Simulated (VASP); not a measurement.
Sn2SeS3: relaxation of cell and atoms with PBE

Crystal: Sn2SeS3.

```xyz
6
Lattice="-2.8891 2.8891 4.8637 2.8891 -2.8891 4.8637 2.8891 2.8891 -4.8637" Properties=species:S:1:pos:R:3 pbc="T T T"
Sn    0.0000    2.8891    0.0000
Sn    2.8891    0.0000    0.0000
Se    0.0000    0.0000    4.8637
S     0.0000    0.0000    7.3681
S     0.0000    0.0000    2.3593
S     0.0000    0.0000    0.0000
```

The cell was generated, and may not be a known phase.

```
Program                : VASP 6.6.1
Task                   : relaxation of cell and atoms
Functional             : PBE
Potentials or basis    : VASP PAW PBE potentials, release 64 (Sn_d, Se, S)
Cutoff                 : 600 eV
k mesh                 : 10 × 10 × 10
Occupations            : gaussian, width 0.1 eV
Spin                   : no spin polarisation
Dipole correction      : no
Further INCAR settings : ALGO = Fast; EDIFF = 1e-07; IBRION = 2; EDIFFG = -0.01; NSW = 100; ISIF = 3
```

* Relaxed volume: 26.99 Å³/atom
* Relaxed cell: a = 6.343 Å, b = 6.343 Å, c = 6.343 Å, α = 125.83°, β = 125.83°, γ = 80.16°
* Space group after relaxing (to 0.1 Å): I4/mmm (No. 139)
* Energy gained by relaxing: 0.1 meV/atom
* Ionic steps: 5
* Pressure after relaxing: 0.0 GPa
* Largest force after relaxing: 0.010 eV/Å
* Band gap on the k mesh: zero (bands 26 and 27 overlap by 1.03 eV)

Forces in eV/Å, atoms in the order of the input:
```
Sn   0.000  0.000  0.000
Sn   0.000  0.000  0.000
Se   0.000  0.000  0.000
S    0.000  0.000  0.010
S    0.000  0.000 -0.010
S    0.000  0.000  0.000
```

The path:
```csv
step,energy change (eV),largest force (eV/Å),pressure (GPa),volume (Å³)
1,0.0000,0.0241,-0.12,162.39
2,-0.0003,0.0133,0.02,161.90
3,-0.0004,0.0146,0.00,161.95
4,-0.0004,0.0143,0.01,161.94
5,-0.0004,0.0095,0.01,161.94
```

Final structure:
```cif
data_structure
_symmetry_space_group_name_H-M 'P 1'
_symmetry_Int_Tables_number 1
_cell_length_a 6.3435
_cell_length_b 6.3435
_cell_length_c 6.3435
_cell_angle_alpha 125.832
_cell_angle_beta 125.832
_cell_angle_gamma 80.165
_cell_volume 161.94
loop_
_atom_site_label
_atom_site_type_symbol
_atom_site_fract_x
_atom_site_fract_y
_atom_site_fract_z
_atom_site_occupancy
Sn1 Sn 0.50000 0.00000 0.50000 1
Sn2 Sn 0.00000 0.50000 0.50000 1
Se1 Se 0.50000 0.50000 0.00000 1
S1 S 0.75764 0.75764 0.00000 1
S2 S 0.24236 0.24236 0.00000 1
S3 S 0.00000 0.00000 0.00000 1
```

Levels at points of the mesh, in eV from the Fermi level:
```tsv
k point	band 24	band 25	band 26	band 27	band 28	band 29
(0.00, 0.00, 0.00)	-0.77	-0.56	0.08	0.08	0.32	1.82
(0.50, 0.00, 0.00)	-1.18	-1.02	-0.99	1.52	1.58	1.60
(0.50, 0.50, 0.00)	-0.82	-0.09	-0.02	0.34	0.39	0.71
(0.50, 0.50, 0.50)	-1.09	-0.83	-0.83	-0.75	0.43	1.90
```

Wall time 93 min on 1 thread of Oxide Virtual Turin-like Processor (shared host), peak memory 0.79 GiB.

Caveat: spin-orbit coupling is left out, which moves the levels of the heavy elements.
